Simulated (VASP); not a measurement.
Write the native input for VASP 6.6.1 that does the following.

```yaml
Task: single point
Functional: PBEsol
Potentials_or_basis: VASP PAW PBE potentials, release 64 (Rb_sv, Pd)
Cutoff: 520 eV
k_mesh: 6 × 6 × 6
Occupations: methfessel-paxton, width 0.1 eV
Spin: non-collinear spin, zero start, spin-orbit coupling
Starting_moments: "[[0.0, 0.0, 0.0], [0.0, 0.0, 0.0]] μB"
Dipole_correction: no
Further_INCAR_settings: ALGO = Fast; EDIFF = 1e-07; NBANDS = 31
```

The structure of RbPd lies in POSCAR:

```
RbPd
1.0
    0.0000000000      3.2364828700      3.2364828700
    3.2364828700      0.0000000000      3.2364828700
    3.2364828700      3.2364828700      0.0000000000
Rb Pd
1 1
Direct
    0.0000000000      0.0000000000      0.0000000000
    0.7500000000      0.7500000000      0.7500000000
```

The input as run:

INCAR

```
SYSTEM = RbPd
ALGO = Fast
EDIFF = 1E-7
ENCUT = 520
GGA = PS
GGA_COMPAT = .False.
ISIF = 2
ISMEAR = 1
LASPH = .True.
LCHARG = .False.
LMAXMIX = 4
LORBIT = 11
LORBMOM = .True.
LREAL = .False.
LSORBIT = .True.
LWAVE = .False.
MAGMOM = 0 0 0 0 0 0
NBANDS = 31
NELM = 150
PREC = Accurate
SIGMA = 0.1
```

KPOINTS

```
k-points
0
Gamma
  6 6 6
  0 0 0
```

Potentials or basis: VASP PAW PBE potentials, release 64 (Rb_sv, Pd).

Run with:

```console
$ cat potpaw_PBE.64/Rb_sv/POTCAR potpaw_PBE.64/Pd/POTCAR > POTCAR
$ mpirun -np 1 vasp_ncl > vasp.out
```

Results of the run:

* Pressure: 3.0 GPa
* Net moment: 0.00 μB per cell
* Valence electrons inside the program's atomic spheres: Rb 7.35; Pd 9.37

Caveat: the PAW data sets were made with another functional, which shifts forces and pressure a little.

It took 3.1 min on 1 thread of Intel(R) Xeon(R) Platinum 8375C CPU @ 2.90GHz (Ice Lake), with other jobs on the host, peak memory 0.41 GiB.
